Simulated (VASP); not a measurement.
## HgPd: vibrations by perturbation theory with LDA

The system is HgPd.

```
Hg Pd
1.0
     2.99158    0.00000    0.00000
     0.00000    2.99158    0.00000
     0.00000    0.00000    3.67548
Hg Pd
1 1
Direct
  0.00000 0.00000 0.00000
  0.50000 0.50000 0.50000
```

```
Program                : VASP 6.6.1
Task                   : vibrations by perturbation theory
Functional             : LDA
Potentials or basis    : VASP PAW LDA potentials, release 64 (Hg, Pd)
Cutoff                 : 520 eV
k mesh                 : 14 × 14 × 12
Occupations            : fermi-dirac, width 0.15 eV
Spin                   : no spin polarisation
Dipole correction      : no
Further INCAR settings : ALGO = Fast; EDIFF = 1e-08; IBRION = 8; NSW = 1
```

The highest phonon frequency at Γ is 180 cm⁻¹.

Phonon frequencies in cm⁻¹ (negative: imaginary):
```
              q point        frequencies
(0.000, 0.000, 0.000)  0 0 0 136 136 180
```

Wall time 18 min on 1 thread of Intel Xeon 8259CL, on a shared host, peak memory 0.8 GiB.

Caveat: the cell stands under pressure or tension, which shifts response properties.
